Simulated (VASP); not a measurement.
Wanted: the native input for a VASP 6.6.1 run.

| Quantity | Value |
| --- | --- |
| Task | single point |
| Functional | PBE |
| Potentials or basis | VASP PAW PBE potentials, release 64 (Si, C) |
| Cutoff | 600 eV |
| k mesh | 11 × 11 × 6 |
| Occupations | gaussian, width 0.05 eV |
| Spin | no spin polarisation |
| Dipole correction | no |
| Further INCAR settings | ALGO = Normal; EDIFF = 1e-06; NBANDS = 16 |

The structure of SiC lies in POSCAR:

```
SiC
1.0
    3.0759982100      0.0000000000      0.0000000000
   -1.5379991000      2.6638925900      0.0000000000
    0.0000000000      0.0000000000      5.0480000000
Si C
2 2
Direct
    0.3333333300      0.6666666700      0.0000000000
    0.6666666700      0.3333333300      0.5000000000
    0.3333333300      0.6666666700      0.3850000000
    0.6666666700      0.3333333300      0.8850000000
```

One way to write it, as run:

INCAR

```
SYSTEM = SiC
PREC = Accurate
ENCUT = 600
EDIFF = 1E-6
ISMEAR = 0
SIGMA = 0.05
LREAL = .False.
LASPH = .True.
NELM = 120
ALGO = Normal
ISIF = 2
LWAVE = .False.
LCHARG = .False.
GGA = PE
NBANDS = 16
GGA_COMPAT = .False.
```

KPOINTS

```
Automatic mesh
0
Gamma
  11 11 6
  0 0 0
```

Potentials or basis: VASP PAW PBE potentials, release 64 (Si, C).

Run with:

```sh
$ cat potpaw_PBE.64/Si/POTCAR potpaw_PBE.64/C/POTCAR > POTCAR
$ mpirun -np 1 vasp_std > vasp.out
```

It gave:

- Pressure: 3.5 GPa
- Largest force: 0.753 eV/Å
- Band gap on the k mesh: 2.46 eV (least direct gap 4.10 eV)

Caveat: the cell stands under pressure.

Wall time 40 s on 1 thread of Intel Xeon 8481C, with other jobs on the host, peak memory 0.2 GiB.
